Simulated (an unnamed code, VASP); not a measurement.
Sc2GaSbAs2: VASP beside the unnamed code

```
Sc Ga Sb As
1.0
     4.49186    0.00000    0.00000
     0.00000    4.49186    0.00000
     0.00000    0.00000    6.56347
Sc Ga Sb As
2 1 1 2
Direct
  0.50000 0.00000 0.99498
  0.00000 0.50000 0.99498
  0.00000 0.00000 0.68333
  0.50000 0.50000 0.30625
  0.50000 0.50000 0.74203
  0.00000 0.00000 0.27842
```

Change from the starting cell: species swapped into the LaYMn2Si2 type (P4mm, No. 99).

Alike in both runs: task relaxation of cell and atoms; functional PBE; k mesh 8 × 8 × 6; occupations gaussian, width 0.1 eV; no spin polarisation.

```csv
,VASP,unnamed code
version,VASP 6.6.1,unnamed code
potentials or method,"VASP PAW PBE potentials, release 64 (Sc_sv, Ga_d, Sb, As)","scalar-relativistic, plane waves, PAW"
plane-wave cutoff (eV),600,420
valence electrons in the cell,50,80
```

```tsv
	VASP	unnamed code	unnamed code less VASP
gap on the k mesh at the Fermi level, each at its own relaxed structure (eV)	none	none	-
relaxed volume (Å³/atom)	22.79	22.77	-0.017
relaxed length of the cell vector where the two differ most in proportion (Å)	6.127	6.116	-0.0112
```

A gap of «none» marks a metal or a gap that the smearing closes. VASP's potentials hold 50 valence electrons a cell and the unnamed code's 80, so a difference there can come from the potentials and not from the codes.

Spin-orbit coupling is off throughout.

How long it took:

|  | VASP | unnamed code |
| --- | --- | --- |
| wall time | not given | 6.9 min |
| run on | 1 core | 1 thread |
| processor | Intel Xeon 8259CL | Arm Neoverse V2 |
| launch command | `mpirun -np 1 vasp_std > vasp.out` | `dft run input.yaml --threads 1 --pin off --max-ram 2560MiB --backend cpu --events-out ev --progress --plain --runs-dir out` |

Each run was timed once on a host shared with other jobs, which can slow it. The unnamed code's time covers its whole relaxation, of 9 steps. The unnamed code was a development build.
